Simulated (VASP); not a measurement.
Wanted: the native input for a VASP 6.6.1 run.

```yaml
Task: single point
Functional: PBE
Potentials_or_basis: VASP PAW PBE potentials, release 64 (Ba_sv, H)
Cutoff: 500 eV
k_mesh: 6 × 6 × 6
Occupations: gaussian, width 0.02 eV
Spin: no spin polarisation
Dipole_correction: no
Further_INCAR_settings: ALGO = Normal; EDIFF = 1e-06; NBANDS = 15
```

The structure of BaH4 lies in POSCAR:

```
BaH4
1.0
    2.2908181299      1.3226044640      3.5362540987
   -2.2908181299      1.3226044640      3.5362540987
    0.0000000000     -2.6452089279      3.5362540987
Ba H
1 4
Direct
    0.0000000000      0.0000000000      0.0000000000
    0.7408673521      0.7408673521      0.7408673521
    0.2591326479      0.2591326479      0.2591326479
    0.4636919780      0.4636919780      0.4636919780
    0.5363080220      0.5363080220      0.5363080220
```

One way to write it, as run:

INCAR

```
PREC = Accurate
ENCUT = 500
EDIFF = 1E-6
ISMEAR = 0
SIGMA = 0.02
LREAL = F
LASPH = T
NELM = 120
ALGO = Normal
ISIF = 2
LWAVE = F
LCHARG = F
GGA = PE
NBANDS = 15
GGA_COMPAT = F
```

KPOINTS

```
Automatic mesh
0
Gamma
  6 6 6
```

Potentials or basis: VASP PAW PBE potentials, release 64 (Ba_sv, H).

Run with:

```console
$ cat potpaw_PBE.64/Ba_sv/POTCAR potpaw_PBE.64/H/POTCAR > POTCAR
$ mpirun -np 1 vasp_std > vasp.out
```

Results of the run:

The pressure is 0.3 GPa, the largest force is 0.014 eV/Å and the band gap on the k mesh is 2.49 eV (least direct gap 2.90 eV).

Caveat: spin-orbit coupling is left out, which moves the levels of the heavy elements.

Run time: 15 s on 1 thread of Intel Xeon 8481C, on a shared host, peak memory 0.19 GiB.
